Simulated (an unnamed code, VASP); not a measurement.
## Two plane-wave programs on BiTe

POSCAR

```
BiTe
1.0
    0.0000000000      3.3261743429      3.0600803955
    3.3261743429      0.0000000000      3.0600803955
    3.3261743429      3.3261743429      0.0000000000
Bi Te
1 1
Direct
    0.0000000000      0.0000000000      0.0000000000
    0.5000000000      0.5000000000      0.5000000000
```

Contents of INCAR.step1:

```
SYSTEM = BiTe
PREC = Accurate ; ENCUT = 520
ISMEAR = 0 ; SIGMA = 0.15
LREAL = .False. ; LASPH = .True.
NELM = 100 ; NBANDS = 18
GGA = PE ; ALGO = Normal
EDIFF = 1E-4 ; LWAVE = .True.
LCHARG = .False.
```

INCAR.step2

```
SYSTEM = BiTe
PREC = Accurate ; ENCUT = 520
EDIFF = 1E-7 ; ISMEAR = 0
SIGMA = 0.15 ; LREAL = .False.
LASPH = .True. ; NELM = 100
ALGO = Normal ; ISIF = 2
LWAVE = .False. ; LCHARG = .True.
METAGGA = R2SCAN ; LMIXTAU = .True.
LELF = .True. ; LVHAR = .True.
NBANDS = 18 ; ISTART = 1
```

The input KPOINTS:

```
regular mesh
0
Gamma
  14 14 14
  0 0 0
```

Input for the unnamed code:

```yaml
crystal:
  lattice:
    - [0.0, 3.3261743429, 3.0600803955]
    - [3.3261743429, 0.0, 3.0600803955]
    - [3.3261743429, 3.3261743429, 0.0]
  atoms:
    - { symbol: Bi, position: [0.0, 0.0, 0.0] }
    - { symbol: Te, position: [0.5, 0.5, 0.5] }
basis:
  ecutwfc: 500
kpoints:
  mp_grid: { grid: [14, 14, 14] }
hamiltonian:
  xc: r2scan
scf:
  occupations: { method: gaussian, width: 0.15 }
output:
  forces: true
  stress: true
  eigenvalues: true
  write_density: true
  write_potential: true
  elf: true
  volumetric_format: npy
```

Alike in both runs: task single point; functional r2SCAN; k mesh 14 × 14 × 14; occupations gaussian, width 0.15 eV; no spin polarisation.

|  | VASP | unnamed code |
| --- | --- | --- |
| version | VASP 6.6.1 | unnamed code |
| potentials or method | VASP PAW PBE potentials, release 64 (Bi_d, Te) | scalar-relativistic, plane waves, PAW |
| plane-wave cutoff (eV) | 520 | 500 |
| valence electrons in the cell | 21 | 31 |

```csv
,VASP,unnamed code,unnamed code less VASP
gap on the k mesh at the Fermi level (eV),none,none,-
pressure (GPa),0.6,0.7,+0.03
"traceless stress, the component that is largest in VASP (GPa)",5.09,5.07,-0.013
```

VASP's potentials were made for PBE, not for r2SCAN. A gap of «none» marks a metal or a gap that the smearing closes. With one functional, cell and mesh, what is left measures potentials, basis and numerics. VASP's potentials hold 21 valence electrons a cell and the unnamed code's 31, so a difference there can come from the potentials and not from the codes.

Neither program's run includes spin-orbit coupling.

How long it took:

|  | unnamed code | VASP |
| --- | --- | --- |
| wall time | 54 s | not given |
| run on | 1 thread | 1 core |
| processor | Arm Neoverse V1 | Intel Xeon 6975P-C (Granite Rapids) |
| launch command | `dft run input.yaml --threads 1 --pin off --max-ram 2560MiB --backend cpu --events-out ev --progress --plain --runs-dir out` | `mpirun -np 1 vasp_std > vasp.out` |

Each run was timed once on a host shared with other jobs, which can slow it. A time includes anything else that the run computed. The unnamed code was a development build. These times show the scale of the cost.
